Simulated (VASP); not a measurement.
# Ge in VASP: a series of runs

The runs below take Ge through single point, relaxation of cell and atoms, relaxation of the atoms, with PBE, PBEsol, HSE06.

Everything below comes from runs of VASP 6.6.1. Logs are shortened: lines on timing, memory, paths and dates and some standing lists are left out, and cuts for length are marked.

### Step 1. The cell of the first run

The structure is orthorhombic, space group Fmmm (No. 69). The conventional cell has a = 5.364 Å, b = 5.885 Å, c = 10.432 Å, α = 90.00°, β = 90.00°, γ = 90.00°. Ge (site symmetry m2m) has 8 Ge at 2.67 to 3.23 Å within 3.5 Å. Ge (site symmetry mm2) has 8 Ge at 2.76 to 3.23 Å within 3.6 Å.

### Step 2. Single point, PBE

INCAR

```
SYSTEM = Ge
  PREC = Accurate
  ENCUT = 520
  EDIFF = 1E-6
  ISMEAR = -1
  SIGMA = 0.05
  LREAL = .False.
  LASPH = .True.
  NELM = 100
  ALGO = Normal
  ISIF = 2
  LWAVE = .False.
  LCHARG = .False.
  GGA = PE
  NBANDS = 36
```

KPOINTS

```
regular mesh
0
Gamma
  7 7 7
  0 0 0
```

POSCAR

```
Ge
1.0
    0.0000000000      2.9423375062      5.2159976292
    2.6820884705      0.0000000000      5.2159976292
    2.6820884705      2.9423375062      0.0000000000
Ge
4
Direct
    0.7264900000      0.2735100000      0.7264900000
    0.2735100000      0.7264900000      0.2735100000
    0.2181330000      0.2181330000      0.7818670000
    0.7818670000      0.7818670000      0.2181330000
```

Potentials or basis: VASP PAW PBE potentials, release 64 (Ge_d).

Launch:

```bash
$ cat potpaw_PBE.64/Ge_d/POTCAR > POTCAR
$ mpirun -np 1 vasp_std > vasp.out
```

OUTCAR:

```text
SYSTEM = Ge
   PREC = Accurate
   ENCUT = 520
   EDIFF = 1E-6
   ISMEAR = -1
   LREAL = .False.
   LASPH = .True.
   NELM = 100
   ISIF = 2
   GGA = PE

 ion  position               nearest neighbor table
   1  0.726  0.274  0.726-   2 2.67   2 2.70   2 2.70   3 2.79   4 2.79
   2  0.274  0.726  0.274-   1 2.67   1 2.70   1 2.70   3 2.79   4 2.79
   3  0.218  0.218  0.782-   4 2.76   4 2.76   1 2.79   2 2.79
   4  0.782  0.782  0.218-   3 2.76   3 2.76   1 2.79   2 2.79

  LATTYP: Found a face centered orthorhombic cell.
 ALAT       =     5.3641769410
 B/A-ratio  =     1.0970322339
 C/A-ratio  =     1.9447522655

  Lattice vectors:

 A1 = (   0.0000000000,   2.9423375062,   5.2159976292)
 A2 = (   2.6820884705,   0.0000000000,   5.2159976292)
 A3 = (   2.6820884705,   2.9423375062,   0.0000000000)

Analysis of symmetry for initial positions (statically):
=====================================================================
 Subroutine PRICEL returns:
 Original cell was already a primitive cell.

 Routine SETGRP: Setting up the symmetry group for a
 face centered orthorhombic supercell.

 Subroutine GETGRP returns: Found  8 space group operations
 (whereof  8 operations were pure point group operations)
 out of a pool of  8 trial point group operations.

The static configuration has the point symmetry D_2h.

Analysis of symmetry for dynamics (positions and initial velocities):
=====================================================================
 Subroutine PRICEL returns:
 Original cell was already a primitive cell.

 Routine SETGRP: Setting up the symmetry group for a
 face centered orthorhombic supercell.

 Subroutine GETGRP returns: Found  8 space group operations
 (whereof  8 operations were pure point group operations)
 out of a pool of  8 trial point group operations.

The dynamic configuration has the point symmetry D_2h.

 Subroutine INISYM returns: Found  8 space group operations
 (whereof  8 operations are pure point group operations),
 and found     1 'primitive' translations

----------------------------------------------------------------------------------------

                                     Primitive cell

  volume of cell :      82.3252

  direct lattice vectors                    reciprocal lattice vectors
     0.000000000  2.942337506  5.215997629    -0.186421889  0.169932919  0.095858939
     2.682088471  0.000000000  5.215997629     0.186421889 -0.169932919  0.095858939
     2.682088471  2.942337506  0.000000000     0.186421889  0.169932919 -0.095858939

  length of vectors
     5.988654379  5.865170912  3.981324976     0.269850429  0.269850429  0.269850429

  position of ions in fractional coordinates (direct lattice)
     0.726490000  0.273510000  0.726490000
     0.273510000  0.726490000  0.273510000
     0.218133000  0.218133000  0.781867000
     0.781867000  0.781867000  0.218133000

  ion indices of the primitive-cell ions
   primitive index   ion index
                 1           1
                 2           2
                 3           3
                 4           4

----------------------------------------------------------------------------------------

 KPOINTS: regular mesh

Automatic generation of k-mesh.
 Grid dimensions read from file:
 generate k-points for:    7    7    7

 Generating k-lattice:

  Cartesian coordinates                     Fractional coordinates (reciprocal lattice)
    -0.026631698  0.024276131  0.013694134     0.142857143  0.000000000  0.000000000
     0.026631698 -0.024276131  0.013694134     0.000000000  0.142857143  0.000000000
     0.026631698  0.024276131 -0.013694134     0.000000000  0.000000000  0.142857143

  Length of vectors
     0.038550061  0.038550061  0.038550061

  Shift w.r.t. Gamma in fractional coordinates (k-lattice)
     0.000000000  0.000000000  0.000000000

 Subroutine IBZKPT returns following result:
 ===========================================

 Found     64 irreducible k-points:

 Following reciprocal coordinates:
            Coordinates               Weight
  0.000000  0.000000  0.000000      1.000000
  0.142857 -0.000000 -0.000000      8.000000
  0.285714  0.000000  0.000000      8.000000
  0.428571 -0.000000 -0.000000      8.000000
  0.142857  0.142857  0.000000      2.000000
  0.285714  0.142857  0.000000      8.000000
[... 16 lines left out ...]
  0.000000  0.142857  0.142857      2.000000
  0.285714  0.142857  0.142857      4.000000
 [... further k-points ...]
   k-points           NKPTS =     64   k-points in BZ     NKDIM =     64   number of bands    NBANDS=     36
   number of dos      NEDOS =    301   number of ions     NIONS =      4
   total plane-waves  NPLWV =  69120
   dimension x,y,z NGX =    48 NGY =   48 NGZ =   30
   dimension x,y,z NGXF=    96 NGYF=   96 NGZF=   60
   ions per type =               4
   NGX,Y,Z   is equivalent  to a cutoff of  13.32, 13.61, 12.53 a.u.
   NGXF,Y,Z  is equivalent  to a cutoff of  26.65, 27.21, 25.05 a.u.
 SYSTEM =  Ge
   PREC   = accura    normal or accurate (medium, high low for compatibility)
   ISTART =      0    job   : 0-new  1-cont  2-samecut
   ICHARG =      2    charge: 1-file 2-atom 10-const
   ISPIN  =      1    spin polarized calculation?
   LNONCOLLINEAR =      F non collinear calculations
   LSORBIT =      F    spin-orbit coupling
   LASPH  =      T    aspherical Exc in radial PAW
   ENCUT  =  520.0 eV  38.22 Ry    6.18 a.u.  11.13 10.91  7.40*2*pi/ulx,y,z
   NELM   =    100;   NELMIN=  2; NELMDL= -5     # of ELM steps
   EDIFF  = 0.1E-05   stopping-criterion for ELM
   LREAL  =      F    real-space projection
   EDIFFG = 0.1E-04   stopping-criterion for IOM
   NSW    =      0    number of steps for IOM
   IBRION =     -1    ionic relax: 0-MD 1-quasi-New 2-CG
   NFREE  =      0    steps in history (QN), initial steepest desc. (CG)
   ISIF   =      2    stress and relaxation
   ISYM   =      2    0-nonsym 1-usesym 2-fastsym
   POTIM  = 0.5000    time-step for ionic-motion
   TEBEG  =    0.0;   TEEND  =   0.0 temperature during run
   PSTRESS=    0.0 pullay stress
   NELECT =      56.0000    total number of electrons
   NUPDOWN=      -1.0000    fix difference up-down
   EMIN   =  10.00;   EMAX   =-10.00  energy-range for DOS
   EFERMI =   0.00;   METHOD = LEGACY
   ISMEAR =    -1;   SIGMA  =   0.05  broadening in eV -4-tet -1-fermi 0-gaus
   EFERMI_NEDOS =   21; number of points for ismear=-14 and -15
   IALGO  =     38    algorithm
   IMIX   =      4    mixing-type and parameters
     AMIX     =   0.40;   BMIX     =  1.00
     AMIX_MAG =   1.60;   BMIX_MAG =  1.00
  volume/ion in A,a.u.               =      20.58       138.89
  Fermi-wavevector in a.u.,A,eV,Ry     =   1.439770  2.720771 28.204037  2.072938
  Thomas-Fermi vector in A             =   2.558589
   LORBIT       =      0    0 simple, 1 ext, 2 COOP (PROOUT), +10 PAW based schemes
   GGA     = PE    functional components
   LHFCALC =     F    Hartree Fock is set to
   AEXX    =    0.0000 exact exchange contribution
   IVDW    =     0    specifies the selected vdW correction
   LEPSILON=     F    determine dielectric tensor
   LRPA    =     F    only Hartree local field effects (RPA)
 non-spin polarized calculation
  energy-cutoff  :      520.00
  volume of cell :       82.33
 maximum number of plane-waves:      2240
 NGX is ok and might be reduce to    48

 number of electron      56.0000011 magnetization

 Free energy of the ion-electron system (eV)
  ---------------------------------------------------
  ext. energy  EPLUGINS =         0.00000000
  ---------------------------------------------------
  free energy    TOTEN  =       -17.10294874 eV

  energy without entropy =      -17.09092858  energy(sigma->0) =      -17.09693866

 E-fermi :   5.6574     XC(G=0): -10.7932

 val. band max:        5.6155718761   @ k =   0.2857  -0.2857   0.1429
 cond. band min:       5.6622869881   @ k =  -0.4286   0.2857   0.1429
 fundamental gap:      0.0467151120
 Fermi energy:         5.6574453230

 k-point     1 :       0.0000    0.0000    0.0000
  band No.  band energies     occupation
      1     -19.0053      2.00000
      2     -18.9674      2.00000
      3     -18.9368      2.00000
      4     -18.9270      2.00000
      5     -18.9260      2.00000
      6     -18.9237      2.00000
[... 28 lines left out ...]
     35      12.5564      0.00000
     36      12.6699      0.00000

 k-point     2 :       0.1429   -0.0000   -0.0000
  band No.  band energies     occupation
      1     -18.9951      2.00000
      2     -18.9622      2.00000
      3     -18.9382      2.00000
      4     -18.9291      2.00000
      5     -18.9243      2.00000
      6     -18.9215      2.00000
[... 28 lines left out ...]
     35      11.9898      0.00000
     36      12.4444      0.00000

 k-point     3 :       0.2857    0.0000    0.0000
  band No.  band energies     occupation
      1     -18.9670      2.00000
      2     -18.9477      2.00000
      3     -18.9424      2.00000
      4     -18.9326      2.00000
      5     -18.9179      2.00000
      6     -18.9096      2.00000
[... 28 lines left out ...]
     35      12.0475      0.00000
     36      12.2238      0.00000
[... 742 lines left out ...]
 k-point    23 :       0.0000    0.1429    0.1429
  band No.  band energies     occupation
      1     -18.9782      2.00000
      2     -18.9594      2.00000
      3     -18.9418      2.00000
      4     -18.9288      2.00000
      5     -18.9259      2.00000
      6     -18.9185      2.00000
[... 28 lines left out ...]
     35      11.4613      0.00000
     36      12.6293      0.00000

 k-point    24 :       0.2857    0.1429    0.1429
  band No.  band energies     occupation
      1     -18.9961      2.00000
      2     -18.9542      2.00000
      3     -18.9404      2.00000
      4     -18.9331      2.00000
      5     -18.9215      2.00000
      6     -18.9149      2.00000
[... 28 lines left out ...]
     35      11.9465      0.00000
     36      12.7125      0.00000

 [... further k-points ...]

------------------------ aborting loop because EDIFF is reached ----------------------------------------

  FORCE on cell =-STRESS in cart. coord.  units (eV):
  Direction    XX          YY          ZZ          XY          YZ          ZX
  --------------------------------------------------------------------------------------
  -------------------------------------------------------------------------------------
  Total       -2.1224785     -1.5975564     -1.6538041     -0.0000000      0.0000000      0.0000000
  in kB      -41.3067395    -31.0909370    -32.1856056     -0.0000000      0.0000000      0.0000000
  external PRESSURE =     -34.8610940 kB  Pullay stress =       0.0000000 kB

 VOLUME and BASIS-vectors are now :
 -----------------------------------------------------------------------------
  energy-cutoff  :      520.00
  volume of cell :       82.33
      direct lattice vectors                 reciprocal lattice vectors
     0.000000000  2.942337506  5.215997629    -0.186421889  0.169932919  0.095858939
     2.682088471  0.000000000  5.215997629     0.186421889 -0.169932919  0.095858939
     2.682088471  2.942337506  0.000000000     0.186421889  0.169932919 -0.095858939

 POSITION                                       TOTAL-FORCE (eV/Angst)
 -----------------------------------------------------------------------------------
      2.68209      4.27516      5.21600         0.000000     -0.052042     -0.000000
      2.68209      1.60952      5.21600         0.000000      0.052042     -0.000000
      2.68209      2.94234      2.27556         0.000000      0.000000      0.015594
      2.68209      2.94234      8.15643         0.000000      0.000000     -0.015594
 -----------------------------------------------------------------------------------
    total drift:                                0.000000      0.000000      0.000000

  FREE ENERGIE OF THE ION-ELECTRON SYSTEM (eV)
  ---------------------------------------------------
  free  energy   TOTEN  =       -17.1029487448 eV

  energy  without entropy=      -17.0909285830  energy(sigma->0) =      -17.09693866
```

Wall time 4.8 min (1 thread of Intel Xeon 6975P-C, shared host); peak memory 0.32 GiB.

Results:

| Item | Value |
| --- | --- |
| Free energy | -17.1029 eV |
| Pressure | -3.5 GPa |
| Largest force | 0.052 eV/Å |
| Band gap on the k mesh | zero (bands 28 and 29 overlap by 2.62 eV) |

Forces on the atoms (eV/Å):
```
Ge   0.000 -0.052  0.000
Ge   0.000  0.052  0.000
Ge   0.000  0.000  0.016
Ge   0.000  0.000 -0.016
```

Levels at points of the mesh, in eV from the Fermi level:
```csv
k point,band 24,band 25,band 26,band 27,band 28,band 29,band 30,band 31,band 32,band 33
"(0.00, 0.00, 0.00)",-3.95,-2.91,-2.11,-1.78,-1.63,-1.41,3.10,3.87,3.91,5.92
```

Caveat: the cell stands under tension.

### Step 3. Relaxation of cell and atoms, PBEsol, target pressure 2 GPa, at which the enthalpy is minimised

This run uses another cell than the first one, of 19.42 Å³/atom.

INCAR

```
PREC     = Accurate       # precision mode
ENCUT    = 620            # plane-wave cutoff, eV
EDIFF    = 1E-7           # SCF threshold, eV
ISMEAR   = -1             # smearing method
SIGMA    = 0.05           # smearing width, eV
LREAL    = False          # projectors in reciprocal space
LASPH    = True           # aspherical terms in the spheres
NELM     = 120            # most SCF steps
ALGO     = Normal         # electronic algorithm
ISIF     = 3              # what is computed and relaxed
LWAVE    = False          # write WAVECAR
LCHARG   = False          # write CHGCAR
GGA      = PS             # functional
IBRION   = 2              # ionic algorithm
NSW      = 60             # ionic steps
EDIFFG   = -0.01          # ionic threshold
PSTRESS  = 20.0         
GGA_COMPAT= False        
NELMIN   = 4            
KPAR     = 8
```

KPOINTS

```
regular mesh
0
Gamma
  7 7 7
```

POSCAR

```
Ge
1.0
    0.0000000000      2.8857400000      5.1156650000
    2.6304970000      0.0000000000      5.1156650000
    2.6304970000      2.8857400000      0.0000000000
Ge
4
Direct
    0.7264900000      0.2735100000      0.7264900000
    0.2735100000      0.7264900000      0.2735100000
    0.2181330000      0.2181330000      0.7818670000
    0.7818670000      0.7818670000      0.2181330000
```

Potentials or basis: VASP PAW PBE potentials, release 64 (Ge_d).

Launch:

```bash
$ cat potpaw_PBE.64/Ge_d/POTCAR > POTCAR
$ mpirun -np 8 vasp_std > vasp.out
```

Run time: 6.9 min. Hardware: 8 MPI ranks of AMD EPYC 7R43 (Zen 3), shared host; peak memory 0.38 GiB.

It converged, with:

* Free energy: -19.0648 eV
* Relaxed volume: 17.93 Å³/atom
* Relaxed cell: a = 5.669 Å, b = 5.545 Å, c = 3.831 Å, α = 71.77°, β = 68.30°, γ = 39.93°
* Space group after relaxing (to 0.1 Å): Fmmm (No. 69)
* Energy change on relaxing (the run minimises the enthalpy): -9.7 meV/atom
* Ionic steps: 18
* Pressure after relaxing: 2.1 GPa
* Largest force after relaxing: 0.004 eV/Å
* Band gap on the k mesh: zero (bands 28 and 29 overlap by 3.01 eV)

Forces in eV/Å, atoms in the order of the input:
```
Ge   0.000 -0.004  0.000
Ge   0.000  0.004  0.000
Ge   0.000  0.000  0.003
Ge   0.000  0.000 -0.003
```

Step by step:
```csv
step,energy change (eV),largest force (eV/Å),pressure (GPa),volume (Å³)
1,0.0000,0.0423,-3.41,77.67
2,-0.0045,0.1010,4.16,70.53
3,-0.0336,0.0844,1.99,72.08
4,-0.0322,0.0851,2.10,71.97
5,-0.0332,0.0889,2.15,71.93
6,-0.0349,0.1096,2.21,71.80
7,-0.0251,0.0882,2.36,71.52
8,-0.0346,0.1091,2.22,71.75
9,-0.0387,0.0772,1.93,71.96
10,-0.0424,0.0401,1.58,72.21
11,-0.0406,0.0527,1.79,71.97
12,-0.0355,0.0755,2.22,71.56
13,-0.0381,0.0658,2.14,71.75
14,-0.0387,0.0627,2.03,71.80
15,-0.0385,0.0638,2.06,71.78
16,-0.0390,0.0464,2.03,71.79
17,-0.0395,0.0157,1.96,71.80
18,-0.0388,0.0039,2.05,71.73
```

Final structure:
```yaml
crystal:
  lattice:
    - [0.00000, 2.83349, 4.90972]
    - [2.57818, 0.00000, 4.90972]
    - [2.57818, 2.83349, 0.00000]
  atoms:
    - { symbol: Ge, position: [0.72712, 0.27288, 0.72712] }
    - { symbol: Ge, position: [0.27288, 0.72712, 0.27288] }
    - { symbol: Ge, position: [0.22450, 0.22450, 0.77550] }
    - { symbol: Ge, position: [0.77550, 0.77550, 0.22450] }
```

Levels at points of the mesh, in eV from the Fermi level:
```tsv
k point	band 25	band 26	band 27	band 28	band 29	band 30	band 31	band 32
(0.00, 0.00, 0.00)	-3.07	-2.51	-2.15	-2.10	-1.89	2.92	3.46	4.13
```

Caveat: the cell is relaxed towards a set pressure, so the run minimises the enthalpy, not the energy; the PAW data sets were made with another functional, which shifts forces and pressure a little.

(Continued in part 2 of 3.)

The gap in the log of VASP goes by the Fermi energy; the results here count the filled bands.